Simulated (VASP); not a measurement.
# MoS2 in VASP: a series of runs, part 2 of 2

VASP 6.6.1.

### 3 Single point, PBE (strain -3.0%)

Input file INCAR:

```
ALGO = Normal
DIPOL = 0.5 0.5 0.294
EDIFF = 1E-6
ENCUT = 400
GGA = PE
GGA_COMPAT = False
IDIPOL = 3
ISIF = 2
ISMEAR = -1
LASPH = True
LCHARG = False
LDIPOL = True
LREAL = False
LWAVE = False
NBANDS = 20
NELM = 120
NELMDL = -8
PREC = Accurate
SIGMA = 0.02
```

Input file KPOINTS:

```
k-points
0
Gamma
  12 12 1
```

Input file POSCAR:

```
MoS2
1.0
    3.0883538155      0.0000000000      0.0000000000
   -1.5441769077      2.6745928601      0.0000000000
    0.0000000000      0.0000000000     30.5725179208
Mo S
1 2
Direct
    0.3333333333      0.6666666667      0.2943820337
    0.6666666667      0.3333333333      0.3462004670
    0.6666666667      0.3333333333      0.2425636004
```

Potentials or basis: VASP PAW PBE potentials, release 64 (Mo_sv, S).

Run with:

```bash
$ cat potpaw_PBE.64/Mo_sv/POTCAR potpaw_PBE.64/S/POTCAR > POTCAR
$ mpirun -np 1 vasp_std > vasp.out
```

OUTCAR:

```text
EDIFF = 1E-6
   ENCUT = 400
   GGA = PE
   ISIF = 2
   ISMEAR = -1
   LASPH = True
   LREAL = False
   NELM = 120
   NELMDL = -8
   PREC = Accurate

 ion  position               nearest neighbor table
   1  0.333  0.667  0.294-   2 2.39   3 2.39   2 2.39   3 2.39   2 2.39   3 2.39
   2  0.667  0.333  0.346-   1 2.39   1 2.39   1 2.39
   3  0.667  0.333  0.243-   1 2.39   1 2.39   1 2.39

  LATTYP: Found a hexagonal cell.
 ALAT       =     3.0883538155
 C/A-ratio  =     9.8992925511

  Lattice vectors:

 A1 = (   3.0883538155,   0.0000000000,   0.0000000000)
 A2 = (  -1.5441769077,   2.6745928601,   0.0000000000)
 A3 = (   0.0000000000,   0.0000000000,  30.5725179208)

Analysis of symmetry for initial positions (statically):
=====================================================================
 Subroutine PRICEL returns:
 Original cell was already a primitive cell.

 Routine SETGRP: Setting up the symmetry group for a
 hexagonal supercell.

 Subroutine GETGRP returns: Found 12 space group operations
 (whereof  6 operations were pure point group operations)
 out of a pool of 24 trial point group operations.

The static configuration has the point symmetry C_3v.
[... 166 lines left out ...]
 fundamental gap:      1.8311510180
 Fermi energy:        -2.5715794440

 k-point     1 :       0.0000    0.0000    0.0000
  band No.  band energies     occupation
      1     -63.9094      2.00000
      2     -38.1205      2.00000
      3     -37.7938      2.00000
      4     -37.7938      2.00000
      5     -17.5155      2.00000
      6     -16.2232      2.00000
[... 426 lines left out ...]
     19       4.4642      0.00000
     20       6.5483      0.00000

------------------------ aborting loop because EDIFF is reached ----------------------------------------

 vacuum level on the upper side and lower side of the slab       (xc-potential included)        -0.008        -0.008

  FORCE on cell =-STRESS in cart. coord.  units (eV):
  Direction    XX          YY          ZZ          XY          YZ          ZX
  --------------------------------------------------------------------------------------
  -------------------------------------------------------------------------------------
  Total        3.0189361      3.0189361      0.5673867      0.0000000      0.0000000      0.0000000
  in kB       19.1535187     19.1535187      3.5997620      0.0000000      0.0000000      0.0000000
  external PRESSURE =      13.9689331 kB  Pullay stress =       0.0000000 kB

 VOLUME and BASIS-vectors are now :
 -----------------------------------------------------------------------------
  energy-cutoff  :      400.00
  volume of cell :      252.53
      direct lattice vectors                 reciprocal lattice vectors
     3.088353816  0.000000000  0.000000000     0.323797097  0.186944341  0.000000000
    -1.544176908  2.674592860  0.000000000     0.000000000  0.373888682  0.000000000
     0.000000000  0.000000000 30.572517921     0.000000000  0.000000000  0.032709115

 POSITION                                       TOTAL-FORCE (eV/Angst)
 -----------------------------------------------------------------------------------
     -0.00000      1.78306      9.00000         0.000000     -0.000000      0.000000
      1.54418      0.89153     10.58422        -0.000000      0.000000      0.218956
      1.54418      0.89153      7.41578         0.000000      0.000000     -0.218956
 -----------------------------------------------------------------------------------
    total drift:                                0.000000     -0.000000     -0.000026

  FREE ENERGIE OF THE ION-ELECTRON SYSTEM (eV)
  ---------------------------------------------------
  free  energy   TOTEN  =       -21.7594649505 eV

  energy  without entropy=      -21.7594649505  energy(sigma->0) =      -21.75946495

 vacuum level on the upper side and lower side of the slab         2.672         2.672
```

OSZICAR:

```text
N       E                     dE             d eps       ncg     rms          rms(c)
DAV:   1     0.140635249956E+03    0.14064E+03   -0.11818E+04  1048   0.799E+02
DAV:   2    -0.112208540502E+02   -0.15186E+03   -0.14725E+03  1084   0.200E+02
DAV:   3    -0.229963333961E+02   -0.11775E+02   -0.11718E+02  1008   0.518E+01
[... 17 lines left out ...]
DAV:  21    -0.217594417678E+02   -0.35001E-04   -0.17405E-06   776   0.373E-03    0.207E-03
DAV:  22    -0.217594526597E+02   -0.10892E-04   -0.26226E-07   752   0.159E-03    0.621E-04
DAV:  23    -0.217594597293E+02   -0.70697E-05   -0.20591E-07   652   0.131E-03    0.293E-04
DAV:  24    -0.217594641132E+02   -0.43839E-05   -0.14627E-07   708   0.915E-04    0.212E-04
DAV:  25    -0.217594649505E+02   -0.83729E-06   -0.79721E-09   552   0.378E-04
   1 F= -.21759465E+02 E0= -.21759465E+02  d E =-.173707E-13
```

stdout:

```text
POSCAR found type information on POSCAR MoS
 POSCAR found :  2 types and       3 ions
 scaLAPACK will be used
 LDA part: xc-table for (Slater+PW92), standard interpolation
 POSCAR, INCAR and KPOINTS ok, starting setup
 FFT: planning ... GRIDC
 FFT: planning ... GRID_SOFT
 FFT: planning ... GRID
 WAVECAR not read
 entering main loop
```

It took 1.8 min on 1 thread of Intel Xeon 8481C, shared host; peak memory 0.29 GiB.

What came out:

```
Free energy            : -21.7595 eV
Largest force          : 0.219 eV/Å
Band gap on the k mesh : 1.83 eV (least direct gap 2.03 eV)
```

Forces on the atoms (eV/Å):
```
Mo   0.000  0.000  0.000
S    0.000  0.000  0.219
S    0.000  0.000 -0.219
```

Levels at points of the mesh, in eV from the valence-band top:
| k point | band 11 | band 12 | band 13 | band 14 | band 15 | band 16 |
| --- | --- | --- | --- | --- | --- | --- |
| (0.00, 0.00, 0.00) | -1.32 | -1.32 | -0.35 | 2.99 | 2.99 | 3.19 |
| (0.50, 0.00, 0.00) | -2.15 | -0.76 | -0.72 | 2.59 | 3.01 | 3.97 |

Caveat: the cell differs from its parent crystal (strain -3.0%).

### 4 Single point, PBE (strain +3.0%)

Input file INCAR:

```
PREC     = Accurate       # precision mode
ENCUT    = 400            # plane-wave cutoff, eV
EDIFF    = 1E-6           # SCF threshold, eV
ISMEAR   = -1             # smearing method
SIGMA    = 0.02           # smearing width, eV
LREAL    = False          # projectors in reciprocal space
LASPH    = True           # aspherical terms in the spheres
NELM     = 120            # most SCF steps
ALGO     = Normal         # electronic algorithm
ISIF     = 2              # what is computed and relaxed
LWAVE    = False          # write WAVECAR
LCHARG   = True           # write CHGCAR
LDIPOL   = True         
IDIPOL   = 3            
DIPOL    = 0.5 0.5 0.294
GGA      = PE             # functional
LELF     = True           # ELF
LVHAR    = True         
LVACPOTAV= True         
NBANDS   = 20             # bands
GGA_COMPAT= False        
NELMDL   = -8
```

Input file KPOINTS:

```
Automatic mesh
0
Gamma
  12 12 1
```

Input file POSCAR:

```
MoS2
1.0
    3.2793860102      0.0000000000      0.0000000000
   -1.6396930051      2.8400315937      0.0000000000
    0.0000000000      0.0000000000     30.5725179208
Mo S
1 2
Direct
    0.3333333333      0.6666666667      0.2943820337
    0.6666666667      0.3333333333      0.3442166370
    0.6666666667      0.3333333333      0.2445474304
```

Run with:

```bash
$ cat potpaw_PBE.64/Mo_sv/POTCAR potpaw_PBE.64/S/POTCAR > POTCAR
$ mpirun -np 1 vasp_std > vasp.out
```

Wall time 2.7 min (1 thread of Intel Xeon (Emerald Rapids), shared host); peak memory 0.33 GiB.

The run converged. Its results:

```yaml
Free_energy: -21.7730 eV
Largest_force: 0.165 eV/Å
Band_gap_on_the_k_mesh: 0.95 eV (least direct gap 1.37 eV)
```

Forces on the atoms (eV/Å):
```
Mo   0.000  0.000  0.000
S    0.000  0.000  0.165
S    0.000  0.000 -0.165
```

Levels at points of the mesh, in eV from the valence-band top:
```tsv
k point	band 10	band 11	band 12	band 13	band 14	band 15	band 16	band 17
(0.00, 0.00, 0.00)	-2.04	-2.04	-1.74	0.00	2.24	2.24	2.58	2.58
(0.50, 0.00, 0.00)	-3.54	-1.91	-1.56	-0.87	1.60	2.10	3.46	3.87
```

Caveat: the cell differs from its parent crystal (strain +3.0%).

### 5 Single point, PBE (strain -1.0%)

Input file INCAR:

```
SYSTEM = MoS2
ALGO = Normal ; DIPOL = 0.5 0.5 0.294
EDIFF = 1E-6 ; ENCUT = 400
GGA = PE ; GGA_COMPAT = .False.
IDIPOL = 3 ; ISIF = 2
ISMEAR = -1 ; LASPH = .True.
LCHARG = .False. ; LDIPOL = .True.
LREAL = .False. ; LWAVE = .False.
NBANDS = 20 ; NELM = 120
NELMDL = -8 ; PREC = Accurate
SIGMA = 0.02
```

Input file KPOINTS:

```
k-points
0
Gamma
  12 12 1
  0 0 0
```

Input file POSCAR:

```
MoS2
1.0
    3.1520312137      0.0000000000      0.0000000000
   -1.5760156068      2.7297391046      0.0000000000
    0.0000000000      0.0000000000     30.5725179208
Mo S
1 2
Direct
    0.3333333333      0.6666666667      0.2943820337
    0.6666666667      0.3333333333      0.3454929088
    0.6666666667      0.3333333333      0.2432711586
```

Run with:

```bash
$ cat potpaw_PBE.64/Mo_sv/POTCAR potpaw_PBE.64/S/POTCAR > POTCAR
$ mpirun -np 1 vasp_std > vasp.out
```

Wall time 79 s (1 thread of Intel Xeon 8481C, shared host); peak memory 0.32 GiB.

It converged, with:

```yaml
Free_energy: -21.8376 eV
Largest_force: 0.201 eV/Å
Band_gap_on_the_k_mesh: 1.78 eV
```

Forces on the atoms (eV/Å):
```
Mo   0.000  0.000  0.000
S    0.000  0.000  0.201
S    0.000  0.000 -0.201
```

Levels at points of the mesh, in eV from the valence-band top:
```
           k point  band 10  band 11  band 12  band 13  band 14  band 15  band 16  band 17
(0.00, 0.00, 0.00)    -1.85    -1.46    -1.46    -0.07     2.85     2.85     3.10     3.10
(0.50, 0.00, 0.00)    -3.17    -1.94    -0.91    -0.64     2.36     2.87     3.95     4.41
```

Caveat: the cell differs from its parent crystal (strain -1.0%).

### 6 The runs side by side

```tsv
cell	gap on the mesh (eV)	largest force (eV/Å)
a = 3.311, b = 3.311, c = 30.573 Å, angles 90.0, 90.0, 120.0°, 3 atoms, strain +4.0%	0.76	0.16
a = 3.088, b = 3.088, c = 30.573 Å, angles 90.0, 90.0, 120.0°, 3 atoms, strain -3.0%	1.83	0.22
a = 3.279, b = 3.279, c = 30.573 Å, angles 90.0, 90.0, 120.0°, 3 atoms, strain +3.0%	0.95	0.16
a = 3.152, b = 3.152, c = 30.573 Å, angles 90.0, 90.0, 120.0°, 3 atoms, strain -1.0%	1.78	0.20
```

Alike in all rows: task single point; level PBE; potentials or basis VASP PAW PBE potentials, release 64 (Mo_sv, S); no spin polarisation; k mesh 12 × 12 × 1; cutoff (eV) 400; smearing fermi-dirac 0.02 eV.

Absolute energies hang on the potentials; compare differences alone.
